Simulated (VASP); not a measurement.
CsCl, 2 atoms in the cell. The structure is tetragonal, space group I-4m2 (No. 119). Conventional cell: a = 5.523 Å, b = 5.523 Å, c = 7.979 Å, α = 90.00°, β = 90.00°, γ = 90.00°. Cs (site symmetry -4m2) has 4 Cl at 3.41 Å within 4.5 Å. Cl (site symmetry -4m2) has 4 Cs at 3.41 Å within 4.5 Å.  This cell differs from its parent crystal: uniaxial z strain +2.1%.

| Quantity | Value |
| --- | --- |
| Program | VASP 6.6.1 |
| Task | single point |
| Functional | PBE |
| Potentials or basis | VASP PAW PBE potentials, release 64 (Cs_sv, Cl) |
| Cutoff | 500 eV |
| k mesh | 6 × 6 × 6 |
| Occupations | fermi-dirac, width 0.02 eV |
| Spin | no spin polarisation |
| Dipole correction | no |
| Further INCAR settings | ALGO = Normal; EDIFF = 1e-06; NBANDS = 15 |

Potentials or basis: VASP PAW PBE potentials, release 64 (Cs_sv, Cl).

Command:

```sh
$ cat potpaw_PBE.64/Cs_sv/POTCAR potpaw_PBE.64/Cl/POTCAR > POTCAR
$ mpirun -np 1 vasp_std > vasp.out
```

Hardware: 1 thread of AMD EPYC 7R13 (shared host).

**Question.** Estimate the wall time of this run.

**Answer.** Run time: 2.2 min on 1 thread of AMD EPYC 7R13 (shared host), peak memory 0.23 GiB. Counts: scf iterations 14, k points 30.
